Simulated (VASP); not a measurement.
# HfSiF: relaxation of cell and atoms with PBE

Crystal: HfSiF.

```xyz
3
Lattice="3.8543 0.0000 0.0000 -1.9272 3.3379 0.0000 0.0000 0.0000 4.2043" Properties=species:S:1:pos:R:3 pbc="T T T"
Hf    1.9272    1.1126    2.1022
Si    0.0000    2.2253    2.1022
F     0.0000    0.0000    0.0000
```

The cell was generated, and may not be a known phase.

* Program: VASP 6.6.1
* Task: relaxation of cell and atoms
* Functional: PBE
* Potentials or basis: VASP PAW PBE potentials, release 64 (Hf_pv, Si, F)
* Cutoff: 600 eV
* k mesh: 6 × 6 × 4
* Occupations: gaussian, width 0.1 eV
* Spin: no spin polarisation
* Dipole correction: no
* Further INCAR settings: ALGO = Normal; EDIFF = 1e-07; IBRION = 2; EDIFFG = -0.04; NSW = 90; ISIF = 3

| Property | Result |
| --- | --- |
| Relaxed volume | 16.39 Å³/atom |
| Relaxed cell | a = 4.629 Å, b = 4.629 Å, c = 2.651 Å, α = 90.00°, β = 90.00°, γ = 120.00° |
| Space group after relaxing (to 0.1 Å) | P-6m2 (No. 187) |
| Pressure after relaxing | -0.1 GPa |
| Band gap on the k mesh | zero (an odd number of electrons rules out a gap without spin polarisation) |

Stress tensor (GPa, compression positive):
```
-0.16  0.00  0.00
 0.00 -0.16  0.00
 0.00  0.00  0.09
```

Final structure:
```
Hf Si F
1.0
     4.62850    0.00000    0.00000
    -2.31425    4.00840    0.00000
     0.00000    0.00000    2.65076
Hf Si F
1 1 1
Direct
  0.66667 0.33333 0.50000
  0.33333 0.66667 0.50000
  0.00000 0.00000 0.00000
```

Levels at points of the mesh, in eV from the Fermi level:
| k point | band 8 | band 9 | band 10 | band 11 | band 12 | band 13 | band 14 |
| --- | --- | --- | --- | --- | --- | --- | --- |
| (0.00, 0.00, 0.00) | -2.97 | -2.40 | -1.63 | -1.63 | 3.17 | 4.81 | 4.81 |
| (0.50, 0.00, 0.00) | -2.68 | -2.41 | -1.86 | -1.29 | 1.28 | 3.45 | 5.13 |
| (0.00, 0.00, 0.50) | -3.22 | -3.17 | -0.88 | -0.88 | -0.26 | -0.26 | 7.25 |
| (0.50, 0.00, 0.50) | -4.23 | -2.55 | -0.40 | -0.02 | 0.64 | 0.89 | 3.59 |

Run time: 5.5 min on 1 thread of Intel Xeon 8481C (shared host), peak memory 0.22 GiB.

Caveat: the k points lie up to 0.59 Å⁻¹ apart in the final cell, too coarse for converged energies and pressures of a metal; a cell axis changed by over 15 % at a fixed basis, so the end point is rough; spin-orbit coupling is left out, which moves the levels of the heavy elements; an odd number of electrons without spin polarisation forces a metal; a magnetic or distorted state may lie lower.
